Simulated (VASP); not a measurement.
Input of a VASP 6.6.1 run:

INCAR

```
SYSTEM = AlAs
PREC = Accurate
ENCUT = 400
EDIFF = 1E-6
ISMEAR = 0
SIGMA = 0.05
LREAL = .False.
LASPH = .True.
NELM = 120
ALGO = Normal
ISIF = 2
LWAVE = .False.
LCHARG = .False.
LDIPOL = .True.
IDIPOL = 3
DIPOL = 0.5 0.5 0.391
GGA = PE
IVDW = 12
NBANDS = 16
GGA_COMPAT = .False.
NELMDL = -8
```

Contents of KPOINTS:

```
Automatic mesh
0
Gamma
  9 9 1
  0 0 0
```

POSCAR

```
AlAs
1.0
    4.0381638196      0.0000000000      0.0000000000
   -2.0190819098      3.4971524524      0.0000000000
    0.0000000000      0.0000000000     18.4172774201
Al As
2 2
Direct
    0.3333333333      0.6666666667      0.2692384220
    0.6666666667      0.3333333333      0.5368479387
    0.6666666667      0.3333333333      0.2443357885
    0.3333333333      0.6666666667      0.5119453052
```

Potentials or basis: VASP PAW PBE potentials, release 64 (Al, As).

Command:

```console
$ cat potpaw_PBE.64/Al/POTCAR potpaw_PBE.64/As/POTCAR > POTCAR
$ mpirun -np 1 vasp_std > vasp.out
```

Q: Estimate the largest force.

A: 0.098 eV/Å.

Q: Estimate the band gap on the k mesh.

A: 0.91 eV (least direct gap 1.26 eV).

Q: What does it give for the dispersion energy per atom?

A: -0.160 eV.

Forces on the atoms (eV/Å):
```
Al   0.000  0.000  0.098
Al   0.000  0.000 -0.052
As   0.000  0.000  0.029
As   0.000  0.000 -0.075
```

Run time: the PBE+D3(BJ) single point behind this (4 atoms in its input) took 1.7 min on one MPI rank of Intel Xeon 8481C. The host was shared with other jobs, which can slow a run.
